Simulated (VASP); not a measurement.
# Sn2Te: single point with PBE

Crystal: Sn2Te.

```
CELL_PARAMETERS angstrom
4.86562 0.00000 0.00000
0.00000 4.86562 0.00000
0.00000 0.00000 4.86562
ATOMIC_POSITIONS crystal
Sn 0.50000 0.50000 0.00000
Sn 0.00000 0.50000 0.50000
Te 0.00000 0.00000 0.00000
```

* Program: VASP 6.6.1
* Task: single point
* Functional: PBE
* Potentials or basis: VASP PAW PBE potentials, release 64 (Sn_d, Te)
* Cutoff: 500 eV
* k mesh: 4 × 4 × 4
* Occupations: gaussian, width 0.1 eV
* Spin: no spin polarisation
* Dipole correction: no
* Further INCAR settings: ALGO = Normal; EDIFF = 1e-06; NBANDS = 24

```json
{
  "Pressure": "-3.5 GPa",
  "Band gap on the k mesh": "zero (bands 17 and 18 overlap by 1.87 eV)"
}
```

Levels at points of the mesh, in eV from the Fermi level:
```csv
k point,band 15,band 16,band 17,band 18,band 19,band 20
"(0.00, 0.00, 0.00)",-3.22,-3.22,0.82,0.82,2.17,2.32
"(0.50, 0.00, 0.00)",-2.67,-1.17,0.17,0.25,0.53,0.63
"(0.00, 0.50, 0.00)",-1.83,-1.53,-1.53,-1.05,-0.55,0.48
"(0.50, 0.50, 0.00)",-1.91,-1.69,-0.08,0.21,0.56,0.94
"(0.50, 0.00, 0.50)",-2.13,-1.96,-0.96,-0.96,0.45,0.45
"(0.50, 0.50, 0.50)",-3.69,-3.69,-2.73,2.33,2.84,3.87
```

It took 31 s on 1 thread of Intel Xeon 8481C, on a shared host, peak memory 0.22 GiB.

Caveat: the cell stands under tension; spin-orbit coupling is left out, which moves the levels of the heavy elements.
